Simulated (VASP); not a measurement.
Set up this calculation in VASP 6.6.1, as the native input.

```yaml
Task: single point
Functional: PBE
Potentials_or_basis: VASP PAW PBE potentials, release 64 (Sr_sv, Cl)
Cutoff: 520 eV
k_mesh: 6 × 6 × 6
Occupations: gaussian, width 0.05 eV
Spin: non-collinear spin, zero start, spin-orbit coupling
Starting_moments: "[[0.0, 0.0, 0.0], [0.0, 0.0, 0.0], [0.0, 0.0, 0.0]] μB"
Dipole_correction: no
Further_INCAR_settings: ALGO = Normal; EDIFF = 1e-06; NBANDS = 37
```

The structure of SrCl2 lies in POSCAR:

```
SrCl2
1.0
    0.0000000000      3.4883500000      3.4883500000
    3.4883500000      0.0000000000      3.4883500000
    3.4883500000      3.4883500000      0.0000000000
Sr Cl
1 2
Direct
    0.0000000000      0.0000000000      0.0000000000
    0.7500000000      0.7500000000      0.7500000000
    0.2500000000      0.2500000000      0.2500000000
```

One way to write it, as run:

INCAR

```
SYSTEM = SrCl2
ALGO = Normal
EDIFF = 1E-6
ENCUT = 520
GGA = PE
GGA_COMPAT = .False.
ISIF = 2
ISMEAR = 0
LASPH = .True.
LCHARG = .True.
LNONCOLLINEAR = .True.
LORBIT = 11
LORBMOM = .True.
LREAL = .False.
LSORBIT = .True.
LVHAR = .True.
LWAVE = .False.
MAGMOM = 0 0 0 0 0 0 0 0 0
NBANDS = 37
NELM = 150
PREC = Accurate
SIGMA = 0.05
```

KPOINTS

```
k-points
0
Gamma
  6 6 6
  0 0 0
```

Potentials or basis: VASP PAW PBE potentials, release 64 (Sr_sv, Cl).

Command:

```bash
$ cat potpaw_PBE.64/Sr_sv/POTCAR potpaw_PBE.64/Cl/POTCAR > POTCAR
$ mpirun -np 1 vasp_ncl > vasp.out
```

It gave:

| Property | Result |
| --- | --- |
| Pressure | 1.1 GPa |
| Net moment | 0.00 μB per cell |
| Valence electrons inside the program's atomic spheres | Sr 7.94; Cl 5.18 |

Wall time 77 s on 1 thread of AMD EPYC 9R45 96-Core Processor (Zen 5), on a shared host, peak memory 0.47 GiB.
